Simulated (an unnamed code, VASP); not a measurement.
# MgO: VASP beside the unnamed code

File POSCAR:

```
MgO
1.0
    0.0000000000      2.1021674155      2.0180807188
    2.1021674155      0.0000000000      2.0180807188
    2.1021674155      2.1021674155      0.0000000000
Mg O
1 1
Direct
    0.0000000000      0.0000000000      0.0000000000
    0.5000000000      0.5000000000      0.5000000000
```

INCAR.step1

```
SYSTEM = MgO
PREC = Accurate
ENCUT = 920
ISMEAR = 0
SIGMA = 0.01
LREAL = .False.
LASPH = .True.
NELM = 120
NBANDS = 15
GGA = PE
ALGO = Normal
EDIFF = 1E-5
LWAVE = .True.
LCHARG = .False.
GGA_COMPAT = .False.
```

INCAR.step2

```
SYSTEM = MgO
PREC = Accurate
ENCUT = 920
EDIFF = 1E-6
ISMEAR = 0
SIGMA = 0.01
LREAL = .False.
LASPH = .True.
NELM = 120
ALGO = Normal
ISIF = 2
LWAVE = .False.
LCHARG = .True.
METAGGA = R2SCAN
LMIXTAU = .True.
LELF = .True.
LVHAR = .True.
NBANDS = 15
ISTART = 1
GGA_COMPAT = .False.
```

The input KPOINTS:

```
Automatic mesh
0
Gamma
  10 10 10
  0 0 0
```

Input for the unnamed code:

```yaml
crystal:
  lattice:
    - [0.0, 2.1021674155, 2.0180807188]
    - [2.1021674155, 0.0, 2.0180807188]
    - [2.1021674155, 2.1021674155, 0.0]
  atoms:
    - { symbol: Mg, position: [0.0, 0.0, 0.0] }
    - { symbol: O, position: [0.5, 0.5, 0.5] }
kpoints:
  mp_grid: { grid: [10, 10, 10] }
  band_path:
    path:
      - [0.0, 0.0, 0.0]
      - [0.5, 0.0, 0.5]
      - [0.625, 0.25, 0.625]
      - [0.375, 0.375, 0.75]
      - [0.5, 0.5, 0.5]
      - [0.5, 0.25, 0.75]
    npoints: 1
hamiltonian:
  xc: r2scan
scf:
  occupations: { method: fixed }
  n_extra_bands: 4
output:
  forces: true
  stress: true
  eigenvalues: true
```

Change from the starting cell: uniaxial_z strain -4.0%.

Alike in both runs: task single point; functional r2SCAN; k mesh 10 × 10 × 10; no spin polarisation.

|  | VASP | unnamed code |
| --- | --- | --- |
| version | VASP 6.6.1 | unnamed code |
| potentials or method | VASP PAW PBE potentials, release 64 (Mg_sv, O) | plane waves, PAW |
| plane-wave cutoff (eV) | 920 | 500 |
| occupations | gaussian, width 0.01 eV | fixed |
| valence electrons in the cell | 16 | 16 |

The unnamed code gave:

* gap on the k mesh at the Fermi level (eV): 6.07
* pressure (GPa): 8.1
* traceless stress, the component that is largest in VASP (GPa): 7.91

Q: What did VASP give for the same quantities?

A: gap on the k mesh at the Fermi level (eV): 6.08; pressure (GPa): 8.5; traceless stress, the component that is largest in VASP (GPa): 8.13.

VASP's potentials were made for PBE, not for r2SCAN.

Time and hardware:

|  | VASP | unnamed code |
| --- | --- | --- |
| wall time | not given | 1.5 s |
| run on | 1 core | 2 threads |
| processor | Intel Xeon 6975P-C (Granite Rapids) | AMD EPYC 7R13 (Zen 3) |
| launch command | `mpirun -np 1 vasp_std > vasp.out` | `dft run input.yaml --threads 2 --pin off --max-ram 29491MiB --backend cpu --events-out ev --progress --plain --runs-dir out` |

Each time is that of a single run on a host shared with other jobs, which can slow it. A run may also have computed things that aren't shown. The unnamed code was a development build.
